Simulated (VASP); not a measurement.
Write the native input for VASP 6.6.1 that does the following.

```yaml
Task: single point
Functional: PBE
Potentials_or_basis: VASP PAW PBE potentials, release 64 (Sb)
Cutoff: 500 eV
k_mesh: 10 × 10 × 6
Occupations: gaussian, width 0.15 eV
Spin: no spin polarisation
Dipole_correction: no
Further_INCAR_settings: ALGO = Normal; EDIFF = 1e-06; NBANDS = 12
```

The structure of Sb lies in POSCAR:

```
Sb
1.0
    3.3738208147      0.0000000000      0.0000000000
   -1.6869104074      2.9218149441      0.0000000000
    0.0000000000      0.0000000000      5.2988236820
Sb
2
Direct
    0.3333333333      0.6666666667      0.2500000000
    0.6666666667      0.3333333333      0.7500000000
```

This isn't the form of Sb at room conditions, which is rhombohedral.

The input as run:

INCAR

```
SYSTEM = Sb
PREC = Accurate
ENCUT = 500
EDIFF = 1E-6
ISMEAR = 0
SIGMA = 0.15
LREAL = .FALSE.
LASPH = .TRUE.
NELM = 120
ALGO = Normal
ISIF = 2
LWAVE = .FALSE.
LCHARG = .FALSE.
GGA = PE
NBANDS = 12
GGA_COMPAT = .FALSE.
```

KPOINTS

```
Automatic mesh
0
G
  10 10 6
  0 0 0
```

Potentials or basis: VASP PAW PBE potentials, release 64 (Sb).

Run with:

```sh
$ cat potpaw_PBE.64/Sb/POTCAR > POTCAR
$ mpirun -np 1 vasp_std > vasp.out
```

Results of the run:

| Item | Value |
| --- | --- |
| Pressure | 3.3 GPa |
| Band gap on the k mesh | zero (bands 5 and 6 overlap by 7.19 eV) |

Caveat: the cell stands under pressure; spin-orbit coupling is left out, which moves the levels of the heavy elements.

Wall time 20 s on 1 thread of AMD EPYC 7R13 Processor (Zen 3), with other jobs on the host, peak memory 0.16 GiB.
